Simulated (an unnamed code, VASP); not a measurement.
**SiO2: VASP beside the unnamed code**

```
Si O
1.0
     3.91062    0.00000    0.00000
     0.00000    3.91062    0.00000
     0.00000    0.00000    3.00453
Si O
2 4
Cartesian
  1.9553 1.9553 1.5023
  0.0000 0.0000 0.0000
  2.7156 2.7156 0.0000
  0.7603 3.1503 1.5023
  1.1950 1.1950 0.0000
  3.1503 0.7603 1.5023
```

Alike in both runs: task single point; functional LDA; k mesh 6 × 6 × 10; occupations gaussian, width 0.05 eV; no spin polarisation.

|  | VASP | unnamed code |
| --- | --- | --- |
| version | VASP 6.6.1 | unnamed code |
| potentials or method | VASP PAW LDA potentials, release 64 (Si, O), cutoff 520 eV | scalar-relativistic, plane waves, PAW |
| valence electrons in the cell | 32 | 32 |

|  | VASP | unnamed code | unnamed code less VASP |
| --- | --- | --- | --- |
| gap on the k mesh at the Fermi level (eV) | 4.63 | 4.68 | +0.046 |
| least direct gap on the mesh (eV) | 4.63 | 4.68 | +0.046 |
| pressure (GPa) | 0.7 | -0.4 | -1.09 |
| traceless stress, the component that is largest in VASP (GPa) | -47.09 | -46.80 | +0.293 |
| rms of the force components (eV/Å) | 0.338 | 0.360 | +0.0217 |

LDA's correlation is that of Perdew and Zunger in VASP and of Perdew and Wang (1992) in the unnamed code. Atom by atom the forces differ by 0.022 eV/Å (rms over components).

Time and hardware:

|  | VASP | unnamed code |
| --- | --- | --- |
| wall time | not given | 4.3 s |
| run on | 1 core | 2 threads |
| processor | AMD EPYC 7R13 | Arm Neoverse N1 |
| launch command | `mpirun -np 1 vasp_std > vasp.out` | `dft run input.yaml --threads 2 --pin off --max-ram 4096MiB --backend cpu --events-out ev --progress --plain --runs-dir out` |

Each run was timed once on a shared host, so it is rough. A run may also have computed things that aren't shown. The unnamed code was a development build. These times show the scale of the cost.
